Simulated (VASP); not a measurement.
# Al4B3P (P-3m1) in VASP: further runs

Al4B3P is run at these levels: PBE; tasks: relaxation of cell and atoms.

Program: VASP 6.6.1. These are calculated values, not measurements. Logs are shortened: lines on timing, memory, paths and dates and some standing lists are left out, and cuts for length are marked.

## (1) The cell of the first run

The structure is trigonal, space group P-3m1 (No. 164). The conventional cell has a = 3.509 Å, b = 3.509 Å, c = 9.629 Å, α = 90.00°, β = 90.00°, γ = 120.00°. Al (site symmetry 3m) has 3 B at 2.50 Å and 3 P at 2.58 Å and 3 Al at 2.85 Å within 3.3 Å. Within 2.9 Å of Al (site symmetry 3m) lie 6 B at 2.10 to 2.36 Å and 3 Al at 2.85 Å. B (site symmetry -3m) has 2 B at 1.74 Å and 6 Al at 2.36 Å within 2.4 Å. Within 2.3 Å of B (site symmetry 3m) lie 1 B at 1.74 Å and 3 Al at 2.10 Å. Within 3.6 Å of P (site symmetry -3m) lie 6 Al at 2.58 Å and 2 B at 3.08 Å and 6 P at 3.51 Å.

The cell was generated, and may not be a known phase.

## (2) Relaxation of cell and atoms, PBE

Input file INCAR:

```
PREC = Accurate
ENCUT = 600
EDIFF = 1E-6
ISMEAR = 0
SIGMA = 0.1
LREAL = False
LASPH = True
NELM = 80
ALGO = Normal
ISIF = 3
LWAVE = False
LCHARG = False
GGA = PE
IBRION = 2
NSW = 100
EDIFFG = -0.01
```

Input file KPOINTS:

```
Automatic mesh
0
Gamma
  12 12 4
```

Input file POSCAR:

```
Al4B3P
1.0
    3.5091543726      0.0000000000      0.0000000000
   -1.7545771863      3.0390168325      0.0000000000
    0.0000000000      0.0000000000      9.6288130585
Al B P
4 3 1
Direct
    0.6666666667      0.3333333333      0.3335252223
    0.6666666667      0.3333333333      0.8749880369
    0.3333333333      0.6666666667      0.6664747777
    0.3333333333      0.6666666667      0.1250119631
    0.0000000000      0.0000000000      0.0000000000
    0.0000000000      0.0000000000      0.8194025258
    0.0000000000      0.0000000000      0.1805974742
    0.0000000000      0.0000000000      0.5000000000
```

Potentials or basis: VASP PAW PBE potentials, release 64 (Al, B, P).

Command:

```
cat potpaw_PBE.64/Al/POTCAR potpaw_PBE.64/B/POTCAR potpaw_PBE.64/P/POTCAR > POTCAR
mpirun -np 1 vasp_std > vasp.out
```

OUTCAR:

```text
PREC = Accurate
   ENCUT = 600
   EDIFF = 1E-6
   ISMEAR = 0
   LREAL = False
   LASPH = True
   NELM = 80
   ISIF = 3
   GGA = PE
   IBRION = 2
   NSW = 100
   EDIFFG = -0.01

 ion  position               nearest neighbor table
   1  0.667  0.333  0.334-   7 2.50   7 2.50   7 2.50   8 2.58   8 2.58   8 2.58   4 2.85   4 2.85
                             4 2.85
   2  0.667  0.333  0.875-   6 2.10   6 2.10   6 2.10   5 2.36   5 2.36   5 2.36   3 2.85   3 2.85
                             3 2.85   4 3.15   4 3.15   4 3.15
   3  0.333  0.667  0.666-   6 2.50   6 2.50   6 2.50   8 2.58   8 2.58   8 2.58   2 2.85   2 2.85
                             2 2.85
   4  0.333  0.667  0.125-   7 2.10   7 2.10   7 2.10   5 2.36   5 2.36   5 2.36   1 2.85   1 2.85
                             1 2.85   2 3.15   2 3.15   2 3.15
   5  0.000  0.000  0.000-   6 1.74   7 1.74   2 2.36   4 2.36   2 2.36   4 2.36   2 2.36   4 2.36

   6  0.000  0.000  0.819-   5 1.74   2 2.10   2 2.10   2 2.10   3 2.50   3 2.50   3 2.50
   7  0.000  0.000  0.181-   5 1.74   4 2.10   4 2.10   4 2.10   1 2.50   1 2.50   1 2.50
   8  0.000  0.000  0.500-   1 2.58   3 2.58   1 2.58   3 2.58   1 2.58   3 2.58

  LATTYP: Found a hexagonal cell.
 ALAT       =     3.5091543726
 C/A-ratio  =     2.7439126456

  Lattice vectors:

 A1 = (   3.5091543726,   0.0000000000,   0.0000000000)
 A2 = (  -1.7545771863,   3.0390168325,   0.0000000000)
 A3 = (   0.0000000000,   0.0000000000,   9.6288130585)

Analysis of symmetry for initial positions (statically):
=====================================================================
 Subroutine PRICEL returns:
 Original cell was already a primitive cell.

 Routine SETGRP: Setting up the symmetry group for a
 hexagonal supercell.

 Subroutine GETGRP returns: Found 12 space group operations
 (whereof 12 operations were pure point group operations)
 out of a pool of 24 trial point group operations.

The static configuration has the point symmetry D_3d.

Analysis of symmetry for dynamics (positions and initial velocities):
=====================================================================
 Subroutine PRICEL returns:
 Original cell was already a primitive cell.

 Routine SETGRP: Setting up the symmetry group for a
 hexagonal supercell.

 Subroutine GETGRP returns: Found 12 space group operations
 (whereof 12 operations were pure point group operations)
 out of a pool of 24 trial point group operations.

The dynamic configuration has the point symmetry D_3d.

 Subroutine INISYM returns: Found 12 space group operations
 (whereof 12 operations are pure point group operations),
 and found     1 'primitive' translations

----------------------------------------------------------------------------------------

                                     Primitive cell

  volume of cell :     102.6853

  direct lattice vectors                    reciprocal lattice vectors
     3.509154373  0.000000000  0.000000000     0.284968939  0.164526894  0.000000000
    -1.754577186  3.039016833  0.000000000     0.000000000  0.329053788  0.000000000
     0.000000000  0.000000000  9.628813059     0.000000000  0.000000000  0.103854961

  length of vectors
     3.509154373  3.509154373  9.628813059     0.329053788  0.329053788  0.103854961

  position of ions in fractional coordinates (direct lattice)
     0.666666667  0.333333333  0.333525222
     0.666666667  0.333333333  0.874988037
     0.333333333  0.666666667  0.666474778
     0.333333333  0.666666667  0.125011963
     0.000000000  0.000000000  0.000000000
     0.000000000  0.000000000  0.819402526
     0.000000000  0.000000000  0.180597474
     0.000000000  0.000000000  0.500000000

  ion indices of the primitive-cell ions
   primitive index   ion index
                 1           1
                 2           2
                 3           3
                 4           4
                 5           5
                 6           6
                 7           7
                 8           8

----------------------------------------------------------------------------------------

 KPOINTS: Automatic mesh

Automatic generation of k-mesh.
 Grid dimensions read from file:
 generate k-points for:   12   12    4

 Generating k-lattice:

  Cartesian coordinates                     Fractional coordinates (reciprocal lattice)
     0.023747412  0.013710574  0.000000000     0.083333333  0.000000000  0.000000000
     0.000000000  0.027421149  0.000000000     0.000000000  0.083333333  0.000000000
     0.000000000  0.000000000  0.025963740     0.000000000  0.000000000  0.250000000

  Length of vectors
     0.027421149  0.027421149  0.025963740

  Shift w.r.t. Gamma in fractional coordinates (k-lattice)
     0.000000000  0.000000000  0.000000000

 Subroutine IBZKPT returns following result:
 ===========================================

 Found     69 irreducible k-points:

 Following reciprocal coordinates:
            Coordinates               Weight
  0.000000  0.000000  0.000000      1.000000
  0.083333 -0.000000  0.000000      6.000000
  0.166667  0.000000  0.000000      6.000000
  0.250000 -0.000000  0.000000      6.000000
  0.333333  0.000000  0.000000      6.000000
  0.416667  0.000000  0.000000      6.000000
[... 16 lines left out ...]
  0.166667  0.000000  0.250000      6.000000
  0.000000  0.166667  0.250000      6.000000
 [... further k-points ...]
   k-points           NKPTS =     69   k-points in BZ     NKDIM =     69   number of bands    NBANDS=     18
   number of dos      NEDOS =    301   number of ions     NIONS =      8
   total plane-waves  NPLWV =  62720
   dimension x,y,z NGX =    28 NGY =   28 NGZ =   80
   dimension x,y,z NGXF=    56 NGYF=   56 NGZF=  160
   ions per type =               4   3   1
   NGX,Y,Z   is equivalent  to a cutoff of  13.26, 13.26, 13.81 a.u.
   NGXF,Y,Z  is equivalent  to a cutoff of  26.53, 26.53, 27.62 a.u.
 SYSTEM =  unknown system
   PREC   = accura    normal or accurate (medium, high low for compatibility)
   ISTART =      0    job   : 0-new  1-cont  2-samecut
   ICHARG =      2    charge: 1-file 2-atom 10-const
   ISPIN  =      1    spin polarized calculation?
   LNONCOLLINEAR =      F non collinear calculations
   LSORBIT =      F    spin-orbit coupling
   LASPH  =      T    aspherical Exc in radial PAW
   ENCUT  =  600.0 eV  44.10 Ry    6.64 a.u.   7.01  7.01 19.23*2*pi/ulx,y,z
   NELM   =     80;   NELMIN=  2; NELMDL= -5     # of ELM steps
   EDIFF  = 0.1E-05   stopping-criterion for ELM
   LREAL  =      F    real-space projection
   EDIFFG = -.1E-01   stopping-criterion for IOM
   NSW    =    100    number of steps for IOM
   IBRION =      2    ionic relax: 0-MD 1-quasi-New 2-CG
   NFREE  =      1    steps in history (QN), initial steepest desc. (CG)
   ISIF   =      3    stress and relaxation
   ISYM   =      2    0-nonsym 1-usesym 2-fastsym
   POTIM  = 0.5000    time-step for ionic-motion
   TEBEG  =    0.0;   TEEND  =   0.0 temperature during run
   PSTRESS=    0.0 pullay stress
   NELECT =      26.0000    total number of electrons
   NUPDOWN=      -1.0000    fix difference up-down
   EMIN   =  10.00;   EMAX   =-10.00  energy-range for DOS
   EFERMI =   0.00;   METHOD = LEGACY
   ISMEAR =     0;   SIGMA  =   0.10  broadening in eV -4-tet -1-fermi 0-gaus
   EFERMI_NEDOS =   21; number of points for ismear=-14 and -15
   IALGO  =     38    algorithm
   IMIX   =      4    mixing-type and parameters
     AMIX     =   0.40;   BMIX     =  1.00
     AMIX_MAG =   1.60;   BMIX_MAG =  1.00
  volume/ion in A,a.u.               =      12.84        86.62
  Fermi-wavevector in a.u.,A,eV,Ry     =   1.035690  1.957171 14.594344  1.072654
  Thomas-Fermi vector in A             =   2.170045
   LORBIT       =      0    0 simple, 1 ext, 2 COOP (PROOUT), +10 PAW based schemes
   GGA     = PE    functional components
   LHFCALC =     F    Hartree Fock is set to
   AEXX    =    0.0000 exact exchange contribution
   IVDW    =     0    specifies the selected vdW correction
   LEPSILON=     F    determine dielectric tensor
   LRPA    =     F    only Hartree local field effects (RPA)
 conjugate gradient relaxation of ions
 non-spin polarized calculation
 Gauss-broadening in eV      SIGMA  =   0.10
  energy-cutoff  :      600.00
  volume of cell :      102.69
 maximum number of plane-waves:      3453
   NGX = 13   NGY = 13   NGZ = 39

--------------------------------------- Ionic step        1  -------------------------------------------

 number of electron      26.0000001 magnetization

 Free energy of the ion-electron system (eV)
  ---------------------------------------------------
  ext. energy  EPLUGINS =         0.00000000
  ---------------------------------------------------
  free energy    TOTEN  =       -39.47524992 eV

  energy without entropy =      -39.46740995  energy(sigma->0) =      -39.47132994

------------------------ aborting loop because EDIFF is reached ----------------------------------------

  FORCE on cell =-STRESS in cart. coord.  units (eV):
  Direction    XX          YY          ZZ          XY          YZ          ZX
  --------------------------------------------------------------------------------------
  -------------------------------------------------------------------------------------
  Total       -0.2834934     -0.2834934     -0.2059644      0.0000000      0.0000000      0.0000000
  in kB       -4.4232874     -4.4232874     -3.2136193      0.0000000      0.0000000      0.0000000
  external PRESSURE =      -4.0200647 kB  Pullay stress =       0.0000000 kB
[... 279 lines left out ...]
  energy  without entropy=      -39.4716444522  energy(sigma->0) =      -39.47488379

--------------------------------------- Ionic step        8  -------------------------------------------

 number of electron      26.0000001 magnetization

 Free energy of the ion-electron system (eV)
  ---------------------------------------------------
  ext. energy  EPLUGINS =         0.00000000
  ---------------------------------------------------
  free energy    TOTEN  =       -39.47817924 eV

  energy without entropy =      -39.47169550  energy(sigma->0) =      -39.47493737

 E-fermi :   7.6808     XC(G=0): -10.6144

 val. band max:        7.6725624631   @ k =   0.0000   0.4167   0.2500
 cond. band min:       7.7375715452   @ k =  -0.0833   0.5000   0.2500
 fundamental gap:      0.0650090821
 Fermi energy:         7.6808469203

 k-point     1 :       0.0000    0.0000    0.0000
  band No.  band energies     occupation
      1      -5.6318      2.00000
      2      -4.4895      2.00000
      3      -3.6819      2.00000
      4       0.4641      2.00000
      5       0.6433      2.00000
      6       5.4522      2.00000
[... 10 lines left out ...]
     17      11.3750      0.00000
     18      11.3750      0.00000
[... 466 lines left out ...]
      2      -4.3687      2.00000
      3      -2.9795      2.00000
      4      -0.1754      2.00000
      5       2.0972      2.00000
      6       3.6899      2.00000
[... 10 lines left out ...]
     17      10.8396      0.00000
     18      11.5184      0.00000

 [... further k-points ...]

------------------------ aborting loop because EDIFF is reached ----------------------------------------

  FORCE on cell =-STRESS in cart. coord.  units (eV):
  Direction    XX          YY          ZZ          XY          YZ          ZX
  --------------------------------------------------------------------------------------
  -------------------------------------------------------------------------------------
  Total       -0.0023558     -0.0023558      0.0225422      0.0000000      0.0000000      0.0000000
  in kB       -0.0368599     -0.0368599      0.3527039      0.0000000      0.0000000      0.0000000
  external PRESSURE =       0.0929947 kB  Pullay stress =       0.0000000 kB
[... 23 lines left out ...]
  FREE ENERGIE OF THE ION-ELECTRON SYSTEM (eV)
  ---------------------------------------------------
  free  energy   TOTEN  =       -39.4781792395 eV

  energy  without entropy=      -39.4716955016  energy(sigma->0) =      -39.47493737

 reached required accuracy - stopping structural energy minimisation
```

Run time: 3 min. Hardware: 1 thread of Intel Xeon 6975P-C (Granite Rapids), shared host; peak memory 0.34 GiB.

What came out:

```
Free energy                           : -39.4782 eV
Relaxed volume                        : 12.80 Å³/atom
Relaxed cell                          : a = 3.508 Å, b = 3.508 Å, c = 9.607 Å, α = 90.00°, β = 90.00°, γ = 120.00°
Space group after relaxing (to 0.1 Å) : P-3m1 (No. 164)
Energy gained by relaxing             : 0.4 meV/atom
Ionic steps                           : 8
Pressure after relaxing               : 0.0 GPa
Largest force after relaxing          : 0.007 eV/Å
Band gap on the k mesh                : zero (bands 13 and 14 overlap by 3.18 eV)
```

Forces on the atoms (eV/Å):
```
Al   0.000  0.000  0.000
Al   0.000  0.000 -0.006
Al   0.000  0.000  0.000
Al   0.000  0.000  0.006
B    0.000  0.000  0.000
B    0.000  0.000  0.007
B    0.000  0.000 -0.007
P    0.000  0.000  0.000
```

The path:
```
step  energy change (eV)  largest force (eV/Å)  pressure (GPa)  volume (Å³)
   1              0.0000                0.1226           -0.40       102.69
   2             -0.0016                0.0722            0.17       102.21
   3             -0.0016                0.0646            0.26       102.14
   4             -0.0024                0.0268            0.12       102.26
   5             -0.0027                0.0282           -0.02       102.38
   6             -0.0029                0.0207            0.01       102.38
   7             -0.0029                0.0211            0.01       102.38
   8             -0.0029                0.0072            0.01       102.40
```

Final structure:
```yaml
crystal:
  lattice:
    - [3.50830, 0.00000, 0.00000]
    - [-1.75415, 3.03828, 0.00000]
    - [0.00000, 0.00000, 9.60662]
  atoms:
    - { symbol: Al, position: [0.66667, 0.33333, 0.33548] }
    - { symbol: Al, position: [0.66667, 0.33333, 0.87409] }
    - { symbol: Al, position: [0.33333, 0.66667, 0.66452] }
    - { symbol: Al, position: [0.33333, 0.66667, 0.12591] }
    - { symbol: B, position: [0.00000, 0.00000, 0.00000] }
    - { symbol: B, position: [0.00000, 0.00000, 0.81918] }
    - { symbol: B, position: [0.00000, 0.00000, 0.18082] }
    - { symbol: P, position: [0.00000, 0.00000, 0.50000] }
```

Levels at points of the mesh, in eV from the Fermi level:
| k point | band 10 | band 11 | band 12 | band 13 | band 14 | band 15 | band 16 | band 17 |
| --- | --- | --- | --- | --- | --- | --- | --- | --- |
| (0.00, 0.00, 0.00) | -0.26 | 0.27 | 0.27 | 0.93 | 2.96 | 3.40 | 3.40 | 3.69 |
| (0.50, 0.00, 0.00) | -2.80 | -1.92 | -1.46 | -1.03 | -0.40 | 0.40 | 1.86 | 1.92 |
| (0.00, 0.00, 0.50) | -0.49 | 0.62 | 0.62 | 1.59 | 3.31 | 3.31 | 3.40 | 3.65 |
| (0.50, 0.00, 0.50) | -3.01 | -2.27 | -1.35 | -0.91 | 0.33 | 0.45 | 1.29 | 1.78 |

[end of part 1 of 2]

The gap in the log of VASP goes by the Fermi energy; the results here count the filled bands.